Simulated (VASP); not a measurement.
Input of a VASP 6.6.1 run:

Contents of INCAR:

```
PREC     = Accurate       # precision mode
ENCUT    = 520            # plane-wave cutoff, eV
EDIFF    = 1E-6           # SCF threshold, eV
ISMEAR   = -1             # smearing method
SIGMA    = 0.05           # smearing width, eV
LREAL    = Auto         
LASPH    = T              # aspherical terms in the spheres
NELM     = 100            # most SCF steps
ALGO     = Normal         # electronic algorithm
ISIF     = 2              # what is computed and relaxed
LWAVE    = F              # write WAVECAR
LCHARG   = T              # write CHGCAR
LELF     = T              # ELF
LVHAR    = T            
NELECT   = 184.0        
NBANDS   = 110            # bands
```

File KPOINTS:

```
regular mesh
0
Gamma
  1 2 1
```

File POSCAR:

```
K7S4O16
1.0
    7.5258130000      0.0000000000      0.0000000000
    0.0000000000      5.8078030000      0.0000000000
    0.0000000000      0.0000000000     10.1398950000
K S O
7 4 16
Direct
    0.8057734095      0.7461341234      0.0971015972
    0.3197794046      0.7411408410      0.3370054621
    0.2043367275      0.2449807612      0.9412326262
    0.6362767717      0.3175899734      0.5841283366
    0.5315040382      0.6935152587      0.8085290824
    0.0327140735      0.7372495245      0.6957271254
    0.9672443363      0.1824269866      0.2835630941
    0.8011227491      0.7404176760      0.4204382787
    0.2340079404      0.7130062779      0.0678310771
    0.2340743784      0.3065014430      0.5834281321
    0.7351896732      0.1849752824      0.9230963437
    0.9815949453      0.8158851118      0.4032093034
    0.4256151462      0.6750228959      0.0972791138
    0.0311727118      0.3065186612      0.5920574128
    0.5523522841      0.1626432577      0.8737565823
    0.7625754188      0.7219080950      0.5647592998
    0.2246667569      0.7063428288      0.9199898027
    0.2744553977      0.2833773804      0.4421742040
    0.7319209234      0.2380934753      0.0651190175
    0.6902377192      0.9271319981      0.3698953490
    0.1238138657      0.5406347288      0.1308100330
    0.3063987904      0.5206271631      0.6471861888
    0.8494497538     -0.0111574032      0.8931058951
    0.2940811843      0.1111607952      0.6641193030
    0.8067965547      0.4045936131      0.8627406891
    0.7677177203      0.5138604047      0.3551910547
    0.1466286765      0.9398906953      0.1137289883
```

Potentials or basis: VASP PAW LDA potentials, release 64 (K_sv, S, O).

Command:

```console
$ cat potpaw_LDA.64/K_sv/POTCAR potpaw_LDA.64/S/POTCAR potpaw_LDA.64/O/POTCAR > POTCAR
$ mpirun -np 1 vasp_std > vasp.out
```

Problem. Predict the largest force.

Solution. 4.559 eV/Å.

Forces in eV/Å, atoms in the order of the input:
```
K   -0.280 -0.547  0.337
K    0.221  0.032  0.969
K   -0.026 -0.318 -0.697
K    0.459 -0.664 -0.089
K    0.156  0.329  0.013
K   -0.029  0.494  0.522
K    0.060  0.795 -0.072
S   -1.259 -0.566  1.455
S   -0.061  2.333 -2.044
S   -4.315 -0.882  1.176
S    0.093  4.244  0.456
O    2.246 -0.493 -0.074
O   -1.077  0.741  0.541
O    1.909  0.631  0.019
O   -0.219 -1.039 -0.407
O   -0.520 -0.326 -0.487
O   -0.556 -0.044  1.031
O    1.238  0.418 -0.075
O    0.247 -1.193  0.575
O   -1.119  0.087 -0.942
O   -0.223 -1.532  0.357
O    0.454 -0.509 -1.283
O   -0.103 -0.681 -0.498
O    0.768 -0.340 -0.418
O    0.104 -0.751 -0.466
O   -0.171  1.253  0.389
O    2.003 -1.470 -0.289
```

Caveat: the k points lie up to 0.83 Å⁻¹ apart, too coarse for converged energies, forces and pressures; the cell carries a net charge on a neutralising background, which shifts energy and pressure.

Time and hardware: the LDA single point behind this (27 atoms in its input) took 4.8 min of wall time on one MPI rank of Intel Xeon 8259CL. The host was shared with other jobs, which can slow a run.
